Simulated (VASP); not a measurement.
# Pt2Cl (Fm-3m) in VASP: single point with r2SCAN

Aim: the single point of Pt2Cl with r2SCAN.

All numbers are computed with VASP 6.6.1; they aren't measurements. Logs are shortened: lines on timing, memory, paths and dates and some standing lists are left out, and cuts for length are marked.

### Step 1. The cell of the first run

Symmetry: Fm-3m, No. 225, cubic system. The conventional cell has a = 6.415 Å, b = 6.415 Å, c = 6.415 Å, α = 90.00°, β = 90.00°, γ = 90.00°. Pt (site symmetry -43m) has 4 Cl at 2.78 Å and 6 Pt at 3.21 Å within 3.7 Å. Cl (site symmetry m-3m) has 8 Pt at 2.78 Å within 3.7 Å.

### Step 2. Single point, r2SCAN

POSCAR

```
Pt2Cl
1.0
    0.0000000000      3.2076270000      3.2076270000
    3.2076270000      0.0000000000      3.2076270000
    3.2076270000      3.2076270000      0.0000000000
Pt Cl
2 1
Direct
    0.2500000000      0.2500000000      0.2500000000
    0.7500000000      0.7500000000      0.7500000000
    0.0000000000      0.0000000000      0.0000000000
```

INCAR.step1

```
SYSTEM = Pt2Cl
ALGO = Normal
EDIFF = 1E-5
ENCUT = 550
GGA = PE
GGA_COMPAT = .False.
ISMEAR = -1
LASPH = .True.
LCHARG = .False.
LREAL = .False.
LWAVE = .True.
NBANDS = 20
NELM = 120
PREC = Accurate
SIGMA = 0.1
```

INCAR.step2

```
SYSTEM = Pt2Cl
ALGO = Normal
EDIFF = 1E-6
ENCUT = 550
GGA_COMPAT = .False.
ISIF = 2
ISMEAR = -1
ISTART = 1
LASPH = .True.
LCHARG = .True.
LELF = .True.
LMIXTAU = .True.
LREAL = .False.
LVHAR = .True.
LWAVE = .False.
METAGGA = R2SCAN
NBANDS = 20
NELM = 120
PREC = Accurate
SIGMA = 0.1
```

KPOINTS

```
k-points
0
Gamma
  9 9 9
  0 0 0
```

Potentials or basis: VASP PAW PBE potentials, release 64 (Pt, Cl).

Run with:

```console
$ cat potpaw_PBE.64/Pt/POTCAR potpaw_PBE.64/Cl/POTCAR > POTCAR
$ cp INCAR.step1 INCAR
$ mpirun -np 1 vasp_std > vasp.out
$ cp INCAR.step2 INCAR
$ mpirun -np 1 vasp_std > vasp.out
```

OUTCAR:

```text
SYSTEM = Pt2Cl
   EDIFF = 1E-6
   ENCUT = 550
   ISIF = 2
   ISMEAR = -1
   ISTART = 1
   LASPH = .True.
   LREAL = .False.
   METAGGA = R2SCAN
   NELM = 120
   PREC = Accurate

 ion  position               nearest neighbor table
   1  0.250  0.250  0.250-   3 2.78   3 2.78   3 2.78   3 2.78   2 3.21   2 3.21   2 3.21   2 3.21
                             2 3.21   2 3.21
   2  0.750  0.750  0.750-   3 2.78   3 2.78   3 2.78   3 2.78   1 3.21   1 3.21   1 3.21   1 3.21
                             1 3.21   1 3.21
   3  0.000  0.000  0.000-   2 2.78   2 2.78   2 2.78   1 2.78   1 2.78   1 2.78   2 2.78   1 2.78

  LATTYP: Found a face centered cubic cell.
 ALAT       =     6.4152540000

  Lattice vectors:

 A1 = (   0.0000000000,   3.2076270000,   3.2076270000)
 A2 = (   3.2076270000,   0.0000000000,   3.2076270000)
 A3 = (   3.2076270000,   3.2076270000,   0.0000000000)

Analysis of symmetry for initial positions (statically):
=====================================================================
 Subroutine PRICEL returns:
 Original cell was already a primitive cell.

 Routine SETGRP: Setting up the symmetry group for a
 face centered cubic supercell.

 Subroutine GETGRP returns: Found 48 space group operations
 (whereof 48 operations were pure point group operations)
 out of a pool of 48 trial point group operations.

The static configuration has the point symmetry O_h .

Analysis of symmetry for dynamics (positions and initial velocities):
=====================================================================
 Subroutine PRICEL returns:
 Original cell was already a primitive cell.

 Routine SETGRP: Setting up the symmetry group for a
 face centered cubic supercell.

 Subroutine GETGRP returns: Found 48 space group operations
 (whereof 48 operations were pure point group operations)
 out of a pool of 48 trial point group operations.

The dynamic configuration has the point symmetry O_h .

 Subroutine INISYM returns: Found 48 space group operations
 (whereof 48 operations are pure point group operations),
 and found     1 'primitive' translations

----------------------------------------------------------------------------------------

                                     Primitive cell

  volume of cell :      66.0057

  direct lattice vectors                    reciprocal lattice vectors
     0.000000000  3.207627000  3.207627000    -0.155878473  0.155878473  0.155878473
[... 85 lines left out ...]
   LASPH  =      T    aspherical Exc in radial PAW
   ENCUT  =  550.0 eV  40.42 Ry    6.36 a.u.   8.67  8.67  8.67*2*pi/ulx,y,z
   NELM   =    120;   NELMIN=  2; NELMDL=  0     # of ELM steps
   EDIFF  = 0.1E-05   stopping-criterion for ELM
   LREAL  =      F    real-space projection
   EDIFFG = 0.1E-04   stopping-criterion for IOM
   NSW    =      0    number of steps for IOM
   IBRION =     -1    ionic relax: 0-MD 1-quasi-New 2-CG
   NFREE  =      0    steps in history (QN), initial steepest desc. (CG)
   ISIF   =      2    stress and relaxation
   ISYM   =      2    0-nonsym 1-usesym 2-fastsym
   POTIM  = 0.5000    time-step for ionic-motion
   TEBEG  =    0.0;   TEEND  =   0.0 temperature during run
   PSTRESS=    0.0 pullay stress
   NELECT =      27.0000    total number of electrons
   NUPDOWN=      -1.0000    fix difference up-down
   EMIN   =  10.00;   EMAX   =-10.00  energy-range for DOS
   EFERMI =   0.00;   METHOD = LEGACY
   ISMEAR =    -1;   SIGMA  =   0.10  broadening in eV -4-tet -1-fermi 0-gaus
   EFERMI_NEDOS =   21; number of points for ismear=-14 and -15
   IALGO  =     38    algorithm
   IMIX   =      4    mixing-type and parameters
     AMIX     =   0.40;   BMIX     =  1.00
     AMIX_MAG =   1.60;   BMIX_MAG =  1.00
  volume/ion in A,a.u.               =      22.00       148.48
  Fermi-wavevector in a.u.,A,eV,Ry     =   1.215259  2.296507 20.093829  1.476855
  Thomas-Fermi vector in A             =   2.350652
   LORBIT       =      0    0 simple, 1 ext, 2 COOP (PROOUT), +10 PAW based schemes
   METAGGA = R2SCAN    functional components
   LHFCALC =     F    Hartree Fock is set to
   AEXX    =    0.0000 exact exchange contribution
   IVDW    =     0    specifies the selected vdW correction
   LEPSILON=     F    determine dielectric tensor
   LRPA    =     F    only Hartree local field effects (RPA)
 non-spin polarized calculation
  energy-cutoff  :      550.00
  volume of cell :       66.01
 maximum number of plane-waves:      1948
   NGX = 17   NGY = 17   NGZ = 17

 number of electron      27.0000000 magnetization

 Free energy of the ion-electron system (eV)
  ---------------------------------------------------
  ext. energy  EPLUGINS =         0.00000000
  ---------------------------------------------------
  free energy    TOTEN  =      -105.00280901 eV

  energy without entropy =     -104.78781360  energy(sigma->0) =     -104.89531130

 E-fermi :   4.7793     XC(G=0): -11.1144

 val. band max:        4.7756942313   @ k =  -0.4444   0.4444   0.1111
 cond. band min:       4.7839115130   @ k =  -0.1111   0.1111   0.0000
 fundamental gap:      0.0082172817
 Fermi energy:         4.7792825753

 k-point     1 :       0.0000    0.0000    0.0000
  band No.  band energies     occupation
      1     -12.6526      2.00000
      2      -1.1828      2.00000
      3      -1.1828      2.00000
      4      -1.1828      2.00000
      5       1.7108      2.00000
      6       1.7108      2.00000
[... 541 lines left out ...]
     19      11.9401      0.00000
     20      15.2070      0.00000

 [... further k-points ...]

------------------------ aborting loop because EDIFF is reached ----------------------------------------

  FORCE on cell =-STRESS in cart. coord.  units (eV):
  Direction    XX          YY          ZZ          XY          YZ          ZX
  --------------------------------------------------------------------------------------
  -------------------------------------------------------------------------------------
  Total       -5.2638276     -5.2638276     -5.2638276      0.0000000      0.0000000      0.0000000
  in kB     -127.7705199   -127.7705199   -127.7705199      0.0000000      0.0000000      0.0000000
  external PRESSURE =    -127.7705199 kB  Pullay stress =       0.0000000 kB

 VOLUME and BASIS-vectors are now :
 -----------------------------------------------------------------------------
  energy-cutoff  :      550.00
  volume of cell :       66.01
      direct lattice vectors                 reciprocal lattice vectors
     0.000000000  3.207627000  3.207627000    -0.155878473  0.155878473  0.155878473
     3.207627000  0.000000000  3.207627000     0.155878473 -0.155878473  0.155878473
     3.207627000  3.207627000  0.000000000     0.155878473  0.155878473 -0.155878473

 POSITION                                       TOTAL-FORCE (eV/Angst)
 -----------------------------------------------------------------------------------
      1.60381      1.60381      1.60381        -0.000000     -0.000000      0.000000
      4.81144      4.81144      4.81144         0.000000      0.000000     -0.000000
      0.00000      0.00000      0.00000        -0.000000      0.000000     -0.000000
 -----------------------------------------------------------------------------------
    total drift:                                0.000000      0.000000      0.000000

  FREE ENERGIE OF THE ION-ELECTRON SYSTEM (eV)
  ---------------------------------------------------
  free  energy   TOTEN  =      -105.0028090101 eV

  energy  without entropy=     -104.7878135959  energy(sigma->0) =     -104.89531130
```

OSZICAR.step1:

```text
N       E                     dE             d eps       ncg     rms          rms(c)
DAV:   1     0.146538552274E+03    0.14654E+03   -0.12966E+04  1400   0.124E+03
DAV:   2    -0.343656529284E+01   -0.14998E+03   -0.14278E+03  1636   0.248E+02
DAV:   3    -0.102584697180E+02   -0.68219E+01   -0.66413E+01  1640   0.484E+01
DAV:   4    -0.103485933901E+02   -0.90124E-01   -0.90002E-01  1548   0.637E+00
DAV:   5    -0.103501388494E+02   -0.15455E-02   -0.15452E-02  1628   0.862E-01    0.162E+01
DAV:   6    -0.101952565152E+02    0.15488E+00   -0.93908E-01  1508   0.599E+00    0.903E+00
DAV:   7    -0.101935608912E+02    0.16956E-02   -0.27170E-01  1704   0.308E+00    0.474E+00
DAV:   8    -0.101726959835E+02    0.20865E-01   -0.98283E-02  1540   0.206E+00    0.106E+00
DAV:   9    -0.101718508448E+02    0.84514E-03   -0.81930E-03  1536   0.561E-01    0.460E-01
DAV:  10    -0.101717933088E+02    0.57536E-04   -0.16930E-04  1580   0.871E-02    0.293E-02
DAV:  11    -0.101718076995E+02   -0.14391E-04   -0.14427E-05  1272   0.291E-02    0.883E-03
DAV:  12    -0.101718079175E+02   -0.21798E-06   -0.13327E-06   856   0.829E-03
   1 F= -.10171808E+02 E0= -.10062142E+02  d E =-.219333E+00
```

Wall time 4.3 min (1 thread of Intel Xeon 8481C, shared host); peak memory 0.24 GiB.

What came out:

```yaml
Free_energy: -105.0028 eV
Pressure: -12.8 GPa
Band_gap_on_the_k_mesh: zero (an odd number of electrons rules out a gap without spin polarisation)
```

Caveat: the cell stands under tension; the PAW data sets were made with another functional, which shifts forces and pressure a little; spin-orbit coupling is left out, which moves the levels of the heavy elements.
